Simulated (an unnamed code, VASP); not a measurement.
**Al3GaN4 in VASP and in the unnamed code**

INCAR

```
SYSTEM = Al3GaN4
PREC     = Accurate       ! precision mode
ENCUT    = 520            ! plane-wave cutoff, eV
EDIFF    = 1E-6           ! SCF threshold, eV
ISMEAR   = 0              ! smearing method
SIGMA    = 0.02           ! smearing width, eV
LREAL    = .FALSE.        ! projectors in reciprocal space
LASPH    = .TRUE.         ! aspherical terms in the spheres
NELM     = 60             ! most SCF steps
ALGO     = Normal         ! electronic algorithm
ISIF     = 2              ! what is computed and relaxed
LWAVE    = .FALSE.        ! write WAVECAR
LCHARG   = .FALSE.        ! write CHGCAR
GGA      = PS             ! functional
IBRION   = 2              ! ionic algorithm
NSW      = 60             ! ionic steps
EDIFFG   = -0.01          ! ionic threshold
```

KPOINTS

```
regular mesh
0
G
  6 8 4
  0 0 0
```

Contents of POSCAR:

```
Al3GaN4
1.0
    5.0376935905      0.0000000000      0.0000000000
    0.0000000000      3.1254377800      0.0000000000
   -0.0033559659      0.0000000000      5.4111720837
Al Ga N
3 1 4
Direct
    0.5000987300      0.5000000000      0.1672803900
    0.0007635700      0.5000000000      0.8349643100
    0.0008865500      0.0000000000      0.3315828000
    0.4997148900      0.0000000000      0.6661637400
    0.1101354300      0.0000000000      0.6662955400
    0.1225865200      0.5000000000      0.1671738600
    0.6259035500      0.5000000000      0.8412775200
    0.6235097600      0.0000000000      0.3252628400
```

Input for the unnamed code:

```yaml
crystal:
  lattice:
    - [5.0376935905, 0.0, 0.0]
    - [0.0, 3.12543778, 0.0]
    - [-0.0033559659, 0.0, 5.4111720837]
  atoms:
    - { symbol: Al, position: [0.50009873, 0.5, 0.16728039] }
    - { symbol: Al, position: [0.00076357, 0.5, 0.83496431] }
    - { symbol: Al, position: [0.00088655, 0.0, 0.3315828] }
    - { symbol: Ga, position: [0.49971489, 0.0, 0.66616374] }
    - { symbol: "N", position: [0.11013543, 0.0, 0.66629554] }
    - { symbol: "N", position: [0.12258652, 0.5, 0.16717386] }
    - { symbol: "N", position: [0.62590355, 0.5, 0.84127752] }
    - { symbol: "N", position: [0.62350976, 0.0, 0.32526284] }
basis:
  ecutwfc: 420
kpoints:
  mp_grid: { grid: [6, 8, 4] }
hamiltonian:
  xc: pbesol
scf:
  occupations: { method: gaussian, width: 0.02 }
output:
  forces: true
  stress: true
  eigenvalues: true
relax:
  adjacent_minimum: "off"
  f_tol: 0.01
  max_steps: 40
```

Alike in both runs: task relaxation of the atoms; functional PBEsol; k mesh 6 × 8 × 4; occupations gaussian, width 0.02 eV; no spin polarisation.

|  | VASP | unnamed code |
| --- | --- | --- |
| version | VASP 6.6.1 | unnamed code |
| potentials or method | VASP PAW PBE potentials, release 64 (Al, Ga_d, N) | scalar-relativistic, plane waves, PAW |
| plane-wave cutoff (eV) | 520 | 420 |
| valence electrons in the cell | 42 | 42 |

|  | VASP | unnamed code | unnamed code less VASP |
| --- | --- | --- | --- |
| gap on the k mesh at the Fermi level, each at its own relaxed structure (eV) | 3.53 | 3.51 | -0.016 |

VASP's potentials were made for PBE, not for PBEsol. The unnamed code's warnings: stress scf threshold loose.

How long it took:

- unnamed code: 36 s of wall time on 2 threads of an Intel Xeon Platinum 8259CL (Skylake/Cascade Lake), started by `dft run input.yaml --threads 2 --pin off --max-ram 5120MiB --backend cpu --events-out ev --progress --plain --runs-dir out`.

Each run was timed once on a shared host, so it is rough. The unnamed code's time covers its whole relaxation, of 4 steps. The unnamed code was a development build. These times show the scale of the cost.
